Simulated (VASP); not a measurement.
# FeO (Wuestite) (Fm-3m) in VASP: notebook

Aim: see how the results for FeO (Wuestite) move with the level of theory and the settings. Levels: PBEsol, LDA. Tasks: single point.

Program: VASP 6.6.1. These are calculated values, not measurements. Logs are shortened: lines on timing, memory, paths and dates and some standing lists are left out, and cuts for length are marked.

## Step 1: The cell of the first run

It takes space group Fm-3m (No. 225, cubic). The conventional cell has a = 4.311 Å, b = 4.311 Å, c = 4.311 Å, α = 90.00°, β = 90.00°, γ = 90.00°. Within 2.9 Å of Fe (site symmetry m-3m) lie 6 O at 2.16 Å. Within 2.9 Å of O (site symmetry m-3m) lie 6 Fe at 2.16 Å.

## Step 2: Single point, PBEsol

INCAR reads:

```
SYSTEM = FeO
PREC = Accurate ; ENCUT = 520
EDIFF = 1E-6 ; ISMEAR = -1
SIGMA = 0.05 ; LREAL = .FALSE.
LASPH = .TRUE. ; NELM = 100
ALGO = Normal ; ISIF = 2
LWAVE = .FALSE. ; LCHARG = .FALSE.
GGA = PS ; NBANDS = 14
```

KPOINTS reads:

```
regular mesh
0
G
  11 11 11
  0 0 0
```

POSCAR reads:

```
FeO
1.0
    0.0000000000      2.1554000000      2.1554000000
    2.1554000000      0.0000000000      2.1554000000
    2.1554000000      2.1554000000      0.0000000000
Fe O
1 1
Direct
    0.0000000000      0.0000000000      0.0000000000
    0.5000000000      0.5000000000      0.5000000000
```

Potentials or basis: VASP PAW PBE potentials, release 64 (Fe, O).

Started as:

```
$ cat potpaw_PBE.64/Fe/POTCAR potpaw_PBE.64/O/POTCAR > POTCAR
$ mpirun -np 1 vasp_std > vasp.out
```

OUTCAR:

```text
SYSTEM = FeO
   PREC = Accurate
   ENCUT = 520
   EDIFF = 1E-6
   ISMEAR = -1
   LREAL = .FALSE.
   LASPH = .TRUE.
   NELM = 100
   ISIF = 2
   GGA = PS

 ion  position               nearest neighbor table
   1  0.000  0.000  0.000-   2 2.16   2 2.16   2 2.16   2 2.16   2 2.16   2 2.16
   2  0.500  0.500  0.500-   1 2.16   1 2.16   1 2.16   1 2.16   1 2.16   1 2.16

  LATTYP: Found a face centered cubic cell.
 ALAT       =     4.3108000000

  Lattice vectors:

 A1 = (   0.0000000000,   2.1554000000,   2.1554000000)
 A2 = (   2.1554000000,   0.0000000000,   2.1554000000)
 A3 = (   2.1554000000,   2.1554000000,   0.0000000000)

Analysis of symmetry for initial positions (statically):
=====================================================================
 Subroutine PRICEL returns:
 Original cell was already a primitive cell.

 Routine SETGRP: Setting up the symmetry group for a
 face centered cubic supercell.

 Subroutine GETGRP returns: Found 48 space group operations
 (whereof 48 operations were pure point group operations)
 out of a pool of 48 trial point group operations.

The static configuration has the point symmetry O_h .

Analysis of symmetry for dynamics (positions and initial velocities):
=====================================================================
 Subroutine PRICEL returns:
 Original cell was already a primitive cell.

 Routine SETGRP: Setting up the symmetry group for a
 face centered cubic supercell.

 Subroutine GETGRP returns: Found 48 space group operations
 (whereof 48 operations were pure point group operations)
 out of a pool of 48 trial point group operations.

The dynamic configuration has the point symmetry O_h .

 Subroutine INISYM returns: Found 48 space group operations
 (whereof 48 operations are pure point group operations),
 and found     1 'primitive' translations

----------------------------------------------------------------------------------------

                                     Primitive cell

  volume of cell :      20.0269

  direct lattice vectors                    reciprocal lattice vectors
     0.000000000  2.155400000  2.155400000    -0.231975503  0.231975503  0.231975503
     2.155400000  0.000000000  2.155400000     0.231975503 -0.231975503  0.231975503
     2.155400000  2.155400000  0.000000000     0.231975503  0.231975503 -0.231975503

  length of vectors
     3.048195912  3.048195912  3.048195912     0.401793358  0.401793358  0.401793358

  position of ions in fractional coordinates (direct lattice)
[... 83 lines left out ...]
   IBRION =     -1    ionic relax: 0-MD 1-quasi-New 2-CG
   NFREE  =      0    steps in history (QN), initial steepest desc. (CG)
   ISIF   =      2    stress and relaxation
   ISYM   =      2    0-nonsym 1-usesym 2-fastsym
   POTIM  = 0.5000    time-step for ionic-motion
   TEBEG  =    0.0;   TEEND  =   0.0 temperature during run
   PSTRESS=    0.0 pullay stress
   NELECT =      14.0000    total number of electrons
   NUPDOWN=      -1.0000    fix difference up-down
   EMIN   =  10.00;   EMAX   =-10.00  energy-range for DOS
   EFERMI =   0.00;   METHOD = LEGACY
   ISMEAR =    -1;   SIGMA  =   0.05  broadening in eV -4-tet -1-fermi 0-gaus
   EFERMI_NEDOS =   21; number of points for ismear=-14 and -15
   IALGO  =     38    algorithm
   IMIX   =      4    mixing-type and parameters
     AMIX     =   0.40;   BMIX     =  1.00
     AMIX_MAG =   1.60;   BMIX_MAG =  1.00
  volume/ion in A,a.u.               =      10.01        67.57
  Fermi-wavevector in a.u.,A,eV,Ry     =   1.452935  2.745650 28.722187  2.111021
  Thomas-Fermi vector in A             =   2.570260
   LORBIT       =      0    0 simple, 1 ext, 2 COOP (PROOUT), +10 PAW based schemes
   GGA     = PS    functional components
   LHFCALC =     F    Hartree Fock is set to
   AEXX    =    0.0000 exact exchange contribution
   IVDW    =     0    specifies the selected vdW correction
   LEPSILON=     F    determine dielectric tensor
   LRPA    =     F    only Hartree local field effects (RPA)
 non-spin polarized calculation
  energy-cutoff  :      520.00
  volume of cell :       20.03
 maximum number of plane-waves:       556
   NGX = 11   NGY = 11   NGZ = 11

 number of electron      13.9999999 magnetization

 Free energy of the ion-electron system (eV)
  ---------------------------------------------------
  ext. energy  EPLUGINS =         0.00000000
  ---------------------------------------------------
  free energy    TOTEN  =       -14.43155689 eV

  energy without entropy =      -14.36288003  energy(sigma->0) =      -14.39721846

 E-fermi :   5.3623     XC(G=0): -12.4757

 val. band max:        5.3591745836   @ k =  -0.0909   0.0909   0.0000
 cond. band min:       5.3639450814   @ k =   0.3636   0.2727   0.0000
 fundamental gap:      0.0047704978
 Fermi energy:         5.3622597594

 k-point     1 :       0.0000    0.0000    0.0000
  band No.  band energies     occupation
      1     -15.0279      2.00000
      2       1.7354      2.00000
      3       1.7354      2.00000
      4       1.7354      2.00000
      5       4.0890      2.00000
      6       4.0891      2.00000
      7       4.0891      2.00000
      8       4.4588      2.00000
      9       4.4589      2.00000
     10       6.2704      0.00000
     11      21.3893      0.00000
     12      23.4405      0.00000
     13      23.4406      0.00000
     14      23.4406      0.00000
[... 377 lines left out ...]
      1     -14.3548      2.00000
      2      -1.2336      2.00000
      3       0.2060      2.00000
      4       0.4268      2.00000
      5       4.5218      2.00000
      6       4.7493      1.99999
      7       4.8945      1.99983
      8       5.2216      1.88675
      9       6.6203      0.00000
     10       9.7843      0.00000
     11      16.8762      0.00000
     12      18.1929      0.00000
     13      21.4404      0.00000
     14      24.5813      0.00000

 [... further k-points ...]
[... 5 lines left out ...]
  --------------------------------------------------------------------------------------
  -------------------------------------------------------------------------------------
  Total       -4.1761048     -4.1761048     -4.1761048      0.0000000      0.0000000     -0.0000000
  in kB     -334.0937434   -334.0937434   -334.0937434      0.0000000      0.0000000     -0.0000000
  external PRESSURE =    -334.0937434 kB  Pullay stress =       0.0000000 kB

 VOLUME and BASIS-vectors are now :
 -----------------------------------------------------------------------------
  energy-cutoff  :      520.00
  volume of cell :       20.03
      direct lattice vectors                 reciprocal lattice vectors
     0.000000000  2.155400000  2.155400000    -0.231975503  0.231975503  0.231975503
     2.155400000  0.000000000  2.155400000     0.231975503 -0.231975503  0.231975503
     2.155400000  2.155400000  0.000000000     0.231975503  0.231975503 -0.231975503

 POSITION                                       TOTAL-FORCE (eV/Angst)
 -----------------------------------------------------------------------------------
      0.00000      0.00000      0.00000         0.000000      0.000000      0.000000
      2.15540      2.15540      2.15540         0.000000      0.000000      0.000000
 -----------------------------------------------------------------------------------
    total drift:                                0.000000     -0.000000      0.000000

  FREE ENERGIE OF THE ION-ELECTRON SYSTEM (eV)
  ---------------------------------------------------
  free  energy   TOTEN  =       -14.4315568862 eV

  energy  without entropy=      -14.3628800305  energy(sigma->0) =      -14.39721846
```

stdout:

```text
POSCAR found type information on POSCAR FeO
 POSCAR found :  2 types and       2 ions
 scaLAPACK will be used
 -----------------------------------------------------------------------------
|                                                                             |
|                                                                             |
|     You enforced a specific xc type in the INCAR file but a different       |
|     I HOPE YOU KNOW WHAT YOU ARE DOING!                                     |
|                                                                             |
 -----------------------------------------------------------------------------

 LDA part: xc-table for (Slater+PW92), standard interpolation
 POSCAR, INCAR and KPOINTS ok, starting setup
 FFT: planning ... GRIDC
 FFT: planning ... GRID_SOFT
 FFT: planning ... GRID
 WAVECAR not read
 entering main loop
```

Run time: 9.5 s. Hardware: 1 thread of Intel Xeon Platinum 8488C (Sapphire Rapids), shared host; peak memory 0.14 GiB.

Results:

- Free energy: -14.4316 eV
- Pressure: -33.4 GPa
- Band gap on the k mesh: zero (band 7 reaches 5.40 eV, above the bottom of band 8 at 4.46 eV)

Levels at points of the mesh, in eV from the Fermi level:
| k point | band 3 | band 4 | band 5 | band 6 | band 7 | band 8 | band 9 | band 10 | band 11 | band 12 |
| --- | --- | --- | --- | --- | --- | --- | --- | --- | --- | --- |
| (0.00, 0.00, 0.00) | -3.63 | -3.63 | -1.27 | -1.27 | -1.27 | -0.90 | -0.90 | 0.91 | 16.03 | 18.08 |

Caveat: the PAW data sets were made with another functional, which shifts forces and pressure a little; the run has no spin polarisation; semilocal functionals often make such compounds metallic where correlation or magnetic order opens a gap, which also shifts bond lengths. With open d or f shells a metallic result of PBEsol can be an artefact of self-interaction; +U or a hybrid may open a gap.

## Step 3: Single point, LDA, collinear spin, ferromagnetic start (volume scaled by 0.94)

INCAR reads:

```
  PREC = Accurate
  ENCUT = 520
  EDIFF = 1E-6
  ISMEAR = -1
  SIGMA = 0.05
  LREAL = False
  LASPH = True
  NELM = 150
  ALGO = Normal
  ISIF = 2
  LWAVE = False
  LCHARG = True
  ISPIN = 2
  MAGMOM = 3 0
  LORBIT = 11
  LMAXMIX = 4
  LELF = True
  LVHAR = True
  NBANDS = 18
```

KPOINTS reads:

```
regular mesh
0
Gamma
  11 11 11
```

POSCAR reads:

```
FeO
1.0
    0.0000000000      2.1113998987      2.1113998987
    2.1113998987      0.0000000000      2.1113998987
    2.1113998987      2.1113998987      0.0000000000
Fe O
1 1
Direct
    0.0000000000      0.0000000000      0.0000000000
    0.5000000000      0.5000000000      0.5000000000
```

Potentials or basis: VASP PAW LDA potentials, release 64 (Fe, O).

Started as:

```
$ cat potpaw_LDA.64/Fe/POTCAR potpaw_LDA.64/O/POTCAR > POTCAR
$ mpirun -np 1 vasp_std > vasp.out
```

Run time: 30 s. Hardware: 1 thread of Intel Xeon Platinum 8488C (Sapphire Rapids), shared host; peak memory 0.15 GiB.

Results (log left out):

```
Free energy                                           : -16.4857 eV
Pressure                                              : -5.9 GPa
Net moment                                            : 3.86 μB per cell
Site moments                                          : Fe +3.47; O +0.30 μB
Valence electrons inside the program's atomic spheres : Fe 6.88; O 4.98
```

Levels at points of the mesh, in eV from the Fermi level:
Spin up:
| k point | band 5 | band 6 | band 7 | band 8 | band 9 | band 10 | band 11 | band 12 | band 13 | band 14 |
| --- | --- | --- | --- | --- | --- | --- | --- | --- | --- | --- |
| (0.00, 0.00, 0.00) | -3.64 | -3.64 | -3.64 | -3.32 | -3.32 | 0.61 | 15.62 | 17.54 | 17.54 | 17.54 |
Spin down:
```
           k point  band 1  band 2  band 3  band 4  band 5  band 6  band 7  band 8  band 9  band 10
(0.00, 0.00, 0.00)  -20.38   -3.41   -3.41   -3.41   -0.87   -0.87   -0.87   -0.09   -0.09     1.36
```

Caveat: a cell with one magnetic atom can't hold antiferromagnetic order, which such compounds often take; semilocal functionals often make such compounds metallic where correlation or magnetic order opens a gap, which also shifts bond lengths.

## Step 4: Single point, PBEsol, collinear spin, ferromagnetic start (volume scaled by 0.94)

INCAR reads:

```
ALGO     = Normal         # electronic algorithm
EDIFF    = 1E-6           # SCF threshold, eV
ENCUT    = 520            # plane-wave cutoff, eV
GGA      = PS             # functional
ISIF     = 2              # what is computed and relaxed
ISMEAR   = -1             # smearing method
ISPIN    = 2              # spin polarisation
LASPH    = True           # aspherical terms in the spheres
LCHARG   = False          # write CHGCAR
LMAXMIX  = 4              # l up to which the mixer works
LORBIT   = 11             # projections on sites
LREAL    = False          # projectors in reciprocal space
LWAVE    = False          # write WAVECAR
MAGMOM   = 3 0            # initial moments
NBANDS   = 18             # bands
NELM     = 150            # most SCF steps
PREC     = Accurate       # precision mode
SIGMA    = 0.05           # smearing width, eV
```

KPOINTS reads:

```
k-points
0
Gamma
  11 11 11
```

POSCAR is that of step 3.

Potentials or basis: VASP PAW PBE potentials, release 64 (Fe, O).

Started as:

```
$ cat potpaw_PBE.64/Fe/POTCAR potpaw_PBE.64/O/POTCAR > POTCAR
$ mpirun -np 1 vasp_std > vasp.out
```

OUTCAR:

```text
EDIFF = 1E-6
   ENCUT = 520
   GGA = PS
   ISIF = 2
   ISMEAR = -1
   ISPIN = 2
   LASPH = True
   LORBIT = 11
   LREAL = False
   NELM = 150
   PREC = Accurate

 ion  position               nearest neighbor table
   1  0.000  0.000  0.000-   2 2.11   2 2.11   2 2.11   2 2.11   2 2.11   2 2.11
   2  0.500  0.500  0.500-   1 2.11   1 2.11   1 2.11   1 2.11   1 2.11   1 2.11

  LATTYP: Found a face centered cubic cell.
 ALAT       =     4.2227997974

  Lattice vectors:

 A1 = (   0.0000000000,   2.1113998987,   2.1113998987)
 A2 = (   2.1113998987,   0.0000000000,   2.1113998987)
 A3 = (   2.1113998987,   2.1113998987,   0.0000000000)

Analysis of symmetry for initial positions (statically):
=====================================================================
 Subroutine PRICEL returns:
 Original cell was already a primitive cell.

 Routine SETGRP: Setting up the symmetry group for a
 face centered cubic supercell.

 Subroutine GETGRP returns: Found 48 space group operations
 (whereof 48 operations were pure point group operations)
 out of a pool of 48 trial point group operations.

The static configuration has the point symmetry O_h .

Analysis of symmetry for dynamics (positions and initial velocities):
=====================================================================
 Subroutine PRICEL returns:
 Original cell was already a primitive cell.

 Routine SETGRP: Setting up the symmetry group for a
 face centered cubic supercell.

 Subroutine GETGRP returns: Found 48 space group operations
 (whereof 48 operations were pure point group operations)
 out of a pool of 48 trial point group operations.

The dynamic configuration has the point symmetry O_h .

Analysis of structural, dynamic, and magnetic symmetry:
=====================================================================
 Subroutine PRICEL returns:
 Original cell was already a primitive cell.

[... 149 lines left out ...]
  ext. energy  EPLUGINS =         0.00000000
  ---------------------------------------------------
  free energy    TOTEN  =       -15.86091943 eV

  energy without entropy =      -15.84974981  energy(sigma->0) =      -15.85533462

 E-fermi :   6.7506     XC(G=0): -12.7574

 val. band max:        6.7474062506   @ k =  -0.3636   0.2727   0.0909
 cond. band min:       6.7646420994   @ k =  -0.1818   0.0909   0.0000
 fundamental gap:      0.0172358488
 Fermi energy:         6.7505925946

 spin component 1

 k-point     1 :       0.0000    0.0000    0.0000
  band No.  band energies     occupation
      1     -14.4611      1.00000
      2       2.6977      1.00000
      3       2.6977      1.00000
      4       2.6977      1.00000
      5       2.8079      1.00000
      6       2.8079      1.00000
[... 493 lines left out ...]
     17      34.1811      0.00000
     18      35.8821      0.00000

 [... further k-points ...]

 spin component 2

 k-point     1 :       0.0000    0.0000    0.0000
  band No.  band energies     occupation
      1     -13.8774      1.00000
      2       3.3223      1.00000
      3       3.3223      1.00000
      4       3.3223      1.00000
      5       5.9202      1.00000
      6       5.9204      1.00000
[... 493 lines left out ...]
     17      35.0285      0.00000
     18      36.7275      0.00000

 [... further k-points ...]

------------------------ aborting loop because EDIFF is reached ----------------------------------------

  FORCE on cell =-STRESS in cart. coord.  units (eV):
  Direction    XX          YY          ZZ          XY          YZ          ZX
  --------------------------------------------------------------------------------------
  -------------------------------------------------------------------------------------
  Total        0.4718580      0.4718580      0.4718580      0.0000000      0.0000000      0.0000000
  in kB       40.1587735     40.1587735     40.1587735      0.0000000      0.0000000      0.0000000
  external PRESSURE =      40.1587735 kB  Pullay stress =       0.0000000 kB

 VOLUME and BASIS-vectors are now :
 -----------------------------------------------------------------------------
  energy-cutoff  :      520.00
  volume of cell :       18.83
      direct lattice vectors                 reciprocal lattice vectors
     0.000000000  2.111399899  2.111399899    -0.236809711  0.236809711  0.236809711
     2.111399899  0.000000000  2.111399899     0.236809711 -0.236809711  0.236809711
     2.111399899  2.111399899  0.000000000     0.236809711  0.236809711 -0.236809711

 POSITION                                       TOTAL-FORCE (eV/Angst)
 -----------------------------------------------------------------------------------
      0.00000      0.00000      0.00000        -0.000000     -0.000000     -0.000000
      2.11140      2.11140      2.11140         0.000000      0.000000      0.000000
 -----------------------------------------------------------------------------------
    total drift:                                0.000000     -0.000000     -0.000000

  FREE ENERGIE OF THE ION-ELECTRON SYSTEM (eV)
  ---------------------------------------------------
  free  energy   TOTEN  =       -15.8609194334 eV

  energy  without entropy=      -15.8497498087  energy(sigma->0) =      -15.85533462

 total charge

# of ion       s       p       d       tot
------------------------------------------
    1        0.311   0.409   6.134   6.854
    2        1.551   3.449   0.000   5.000
--------------------------------------------------
tot          1.862   3.858   6.134  11.854

 magnetization (x)

# of ion       s       p       d       tot
------------------------------------------
    1        0.027   0.022   3.549   3.598
    2        0.033   0.283   0.000   0.316
--------------------------------------------------
tot          0.059   0.305   3.549   3.913
```

It took 29 s on 1 thread of Intel Xeon Platinum 8488C (Sapphire Rapids), shared host; peak memory 0.16 GiB.

What came out:

| Quantity | Value |
| --- | --- |
| Free energy | -15.8609 eV |
| Pressure | 4.0 GPa |
| Band gap on the k mesh | zero (filled and empty bands overlap) |
| Net moment | 4.00 μB per cell |
| Site moments | Fe +3.60; O +0.32 μB |
| Valence electrons inside the program's atomic spheres | Fe 6.85; O 5.00 |

Caveat: the PAW data sets were made with another functional, which shifts forces and pressure a little; a cell with one magnetic atom can't hold antiferromagnetic order, which such compounds often take; semilocal functionals often make such compounds metallic where correlation or magnetic order opens a gap, which also shifts bond lengths.

## Step 5: Summary

| level | potentials or basis | spin | cell | gap on the mesh (eV) | pressure (GPa) | moment (μB) |
| --- | --- | --- | --- | --- | --- | --- |
| PBEsol | VASP PAW PBE potentials, release 64 (Fe, O) | off | a = 3.048 Å, angles 60.0°, 2 atoms | none | -33.4 | - |
| LDA | VASP PAW LDA potentials, release 64 (Fe, O) | collinear, ferromagnetic start | a = 2.986 Å, angles 60.0°, 2 atoms | none | -5.9 | 3.86 |
| PBEsol | VASP PAW PBE potentials, release 64 (Fe, O) | collinear, ferromagnetic start | a = 2.986 Å, angles 60.0°, 2 atoms | none | 4.0 | 4.00 |

Alike in all rows: task single point; k mesh 11 × 11 × 11; cutoff (eV) 520; smearing fermi-dirac 0.05 eV.

Caveats: semilocal functionals often make such compounds metallic where correlation or magnetic order opens a gap, which also shifts bond lengths; the PAW data sets were made with another functional, which shifts forces and pressure a little (some runs); a cell with one magnetic atom can't hold antiferromagnetic order, which such compounds often take (some runs).

Total energies depend on the potentials used, so only differences within one code and one set of settings carry meaning.
